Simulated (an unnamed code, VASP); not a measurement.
# One calculation of Be, two programs

Contents of INCAR:

```
ALGO = Fast
EDIFF = 1E-6
EDIFFG = -0.005
ENCUT = 600
GGA = PE
IBRION = 2
ISIF = 3
ISMEAR = 0
LASPH = T
LCHARG = F
LREAL = F
LWAVE = F
NELM = 100
NSW = 70
PREC = Accurate
SIGMA = 0.1
```

KPOINTS

```
k-points
0
Gamma
  21 21 12
```

The input POSCAR:

```
Be
1.0
    2.2142215395      0.0000000000      0.0000000000
   -1.1071107697      1.9175721028      0.0000000000
    0.0000000000      0.0000000000      3.5000027202
Be
2
Direct
    0.3333333333      0.6666666667      0.2500000000
    0.6666666667      0.3333333333      0.7500000000
```

Input for the unnamed code:

```yaml
crystal:
  lattice:
    - [2.2142215395, 0.0, 0.0]
    - [-1.1071107697, 1.9175721028, 0.0]
    - [0.0, 0.0, 3.5000027202]
  atoms:
    - { symbol: Be, position: [0.3333333333, 0.6666666667, 0.25] }
    - { symbol: Be, position: [0.6666666667, 0.3333333333, 0.75] }
basis:
  ecutwfc: 420
kpoints:
  mp_grid: { grid: [21, 21, 12] }
hamiltonian:
  xc: pbe
scf:
  occupations: { method: gaussian, width: 0.1 }
output:
  forces: true
  stress: true
  eigenvalues: true
relax:
  adjacent_minimum: "off"
  f_tol: 0.005
  max_steps: 50
  cell: { stress_tol: 0.05 }
```

Alike in both runs: task relaxation of cell and atoms; functional PBE; k mesh 21 × 21 × 12; occupations gaussian, width 0.1 eV; no spin polarisation.

|  | VASP | unnamed code |
| --- | --- | --- |
| version | VASP 6.6.1 | unnamed code |
| potentials or method | VASP PAW PBE potentials, release 64 (Be) | scalar-relativistic, plane waves, PAW |
| plane-wave cutoff (eV) | 600 | 420 |
| valence electrons in the cell | 4 | 4 |

```csv
,VASP,unnamed code,unnamed code less VASP
"gap on the k mesh at the Fermi level, each at its own relaxed structure (eV)",none,none,-
relaxed volume (Å³/atom),7.92,7.91,-0.010
relaxed length of the cell vector where the two differ most in proportion (Å),3.568,3.567,-0.0016
```

A gap of «none» marks a metal or a gap that the smearing closes.

How long it took:

- unnamed code: 14 s of wall time on 1 thread of an AMD EPYC 7R32 (Zen 2), started by `dft run input.yaml --threads 1 --pin off --max-ram 2560MiB --backend cpu --events-out ev --progress --plain --runs-dir out`.

Each run was timed once on a shared host, so it is rough. The unnamed code's time covers its whole relaxation, of 7 steps. The unnamed code was a development build. These times show the scale of the cost.
